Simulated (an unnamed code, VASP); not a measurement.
One calculation of AlNi2, two programs

File POSCAR:

```
AlNi2
1.0
    3.9740030242      0.0000000000      0.0000000000
   -1.9870015121      3.4415875737      0.0000000000
    0.0000000000      0.0000000000      4.9042588200
Al Ni
2 4
Direct
    0.0000000000      0.0000000000      0.0000000000
    0.6666666667      0.3333333333      0.8101259400
    0.3333333333      0.6666666667      0.6851100400
    0.6666666667      0.3333333333      0.3148899600
    0.0000000000      0.0000000000      0.5000000000
    0.3333333333      0.6666666667      0.1898740600
```

The input INCAR.step1:

```
  PREC = Accurate
  ENCUT = 520
  ISMEAR = 0
  SIGMA = 0.1
  LREAL = False
  LASPH = True
  NELM = 100
  NBANDS = 32
  GGA = PE
  ALGO = Normal
  EDIFF = 1E-4
  LWAVE = True
  LCHARG = False
```

INCAR.step2

```
  PREC = Accurate
  ENCUT = 520
  EDIFF = 1E-6
  ISMEAR = 0
  SIGMA = 0.1
  LREAL = False
  LASPH = True
  NELM = 100
  ALGO = Normal
  ISIF = 2
  LWAVE = False
  LCHARG = False
  METAGGA = R2SCAN
  LMIXTAU = True
  NBANDS = 32
  ISTART = 1
```

The input KPOINTS:

```
regular mesh
0
Gamma
  12 12 8
```

Input for the unnamed code:

```yaml
crystal:
  lattice:
    - [3.9740030242, 0.0, 0.0]
    - [-1.9870015121, 3.4415875737, 0.0]
    - [0.0, 0.0, 4.90425882]
  atoms:
    - { symbol: Al, position: [0.0, 0.0, 0.0] }
    - { symbol: Al, position: [0.6666666667, 0.3333333333, 0.81012594] }
    - { symbol: Ni, position: [0.3333333333, 0.6666666667, 0.68511004] }
    - { symbol: Ni, position: [0.6666666667, 0.3333333333, 0.31488996] }
    - { symbol: Ni, position: [0.0, 0.0, 0.5] }
    - { symbol: Ni, position: [0.3333333333, 0.6666666667, 0.18987406] }
basis:
  ecutwfc: 500
kpoints:
  mp_grid: { grid: [12, 12, 8] }
hamiltonian:
  xc: r2scan
scf:
  occupations: { method: gaussian, width: 0.1 }
  max_iter: 65
output:
  forces: true
  stress: true
  eigenvalues: true
```

Change from the starting cell: input fault: two atoms' positions swapped.

Alike in both runs: task single point; functional r2SCAN; k mesh 12 × 12 × 8; occupations gaussian, width 0.1 eV; no spin polarisation.

|  | VASP | unnamed code |
| --- | --- | --- |
| version | VASP 6.6.1 | unnamed code |
| potentials or method | VASP PAW PBE potentials, release 64 (Al, Ni), cutoff 520 eV | scalar-relativistic, plane waves, PAW |
| valence electrons in the cell | 46 | 78 |

VASP gave:

| Quantity | Value |
| --- | --- |
| gap on the k mesh at the Fermi level (eV) | none |
| pressure (GPa) | 3.9 |
| traceless stress, the component that is largest in VASP (GPa) | -6.23 |
| rms of the force components (eV/Å) | 0.459 |

Q: Estimate the unnamed code's values.

A: gap on the k mesh at the Fermi level (eV): none; pressure (GPa): 3.8; traceless stress, the component that is largest in VASP (GPa): -6.18; rms of the force components (eV/Å): 0.457.

VASP's potentials were made for PBE, not for r2SCAN. Atom by atom the forces differ by 0.007 eV/Å (rms over components). A gap of «none» marks a metal or a gap that the smearing closes. VASP's potentials hold 46 valence electrons a cell and the unnamed code's 78, so a difference there can come from the potentials and not from the codes.

Run times:

|  | unnamed code | VASP |
| --- | --- | --- |
| wall time | 100 s | not given |
| run on | 1 thread | 1 core |
| processor | Intel Xeon Platinum 8259CL (Skylake/Cascade Lake) | Intel Xeon Platinum 8488C (Sapphire Rapids) |
| launch command | `dft run input.yaml --threads 1 --pin off --max-ram 2560MiB --backend cpu --events-out ev --progress --plain --runs-dir out` | `mpirun -np 1 vasp_std > vasp.out` |

Each time is that of a single run on a shared host, so it is rough. A time includes anything else that the run computed. The unnamed code was a development build. These times show the scale of the cost.
